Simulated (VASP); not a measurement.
Runs of VASP 6.6.1 on BeS. The structure is that of space group F-43m (No. 216), or close to it. The cells are those of the table. 

| level | cell | k mesh | smearing | grid for exact exchange (PRECFOCK) | screening parameter | gap on the mesh (eV) | pressure (GPa) | largest force (eV/Å) |
| --- | --- | --- | --- | --- | --- | --- | --- | --- |
| PBE | a = 3.454 Å, angles 61.8°, 2 atoms | 6 × 6 × 6 | gaussian 0.01 eV | - | - | 3.07 | (b) | 0.01 |
| r2SCAN | a = 3.454 Å, angles 61.8°, 2 atoms | 10 × 10 × 10 | gaussian 0.01 eV | - | - | (a) | -4.0 | - |
| PBE | a = 3.450 Å, angles 61.2°, 2 atoms | 10 × 10 × 10 | fermi-dirac 0.02 eV | - | - | 3.09 | -2.4 | 0.01 |
| r2SCAN | a = 3.433 Å, angles 57.5°, 2 atoms | 10 × 10 × 10 | gaussian 0.01 eV | - | - | 3.20 | 7.7 | - |
| PBE | a = 3.433 Å, angles 57.5°, 2 atoms | 10 × 10 × 10 | fermi-dirac 0.02 eV | - | - | 2.75 | 7.7 | 0.02 |
| PBE | a = 3.446 Å, angles 60.6°, 2 atoms | 10 × 10 × 10 | fermi-dirac 0.02 eV | - | - | 3.11 | -1.0 | - |
| PBE | a = 3.433 Å, angles 57.5°, 2 atoms | 6 × 6 × 6 | gaussian 0.01 eV | - | - | 2.75 | 7.7 | 0.02 |
| HSE06 | a = 3.433 Å, angles 57.5°, 2 atoms | 6 × 6 × 6 | gaussian 0.01 eV | Normal | 0.2079 1/Å | 3.68 | 6.2 | - |

Alike in all rows: task single point; potentials or basis VASP PAW PBE potentials, release 64 (Be, S); no spin polarisation; cutoff (eV) 520.

Problem. Estimate the missing entries.

Solution. (a) 3.52; (b) -3.6.

Caveats: the PAW data sets were made with another functional, which shifts forces and pressure a little (some runs).

A k mesh can miss the band edges.

Wall time of the runs with 2 atoms in the input: PBE single point (5 runs), 10 to 38 s each on one MPI rank of Intel Xeon 6975P-C; r2SCAN single point (2 runs), 1.7 to 2 min each on one MPI rank of Intel Xeon 6975P-C; HSE06 single point, 7.8 min on one MPI rank of Intel Xeon 6975P-C (Granite Rapids). Launch command: `mpirun -np 1 vasp_std > vasp.out`. The times give a sense of scale, and aren't a controlled comparison. The hosts were shared with other jobs, which can slow a run.
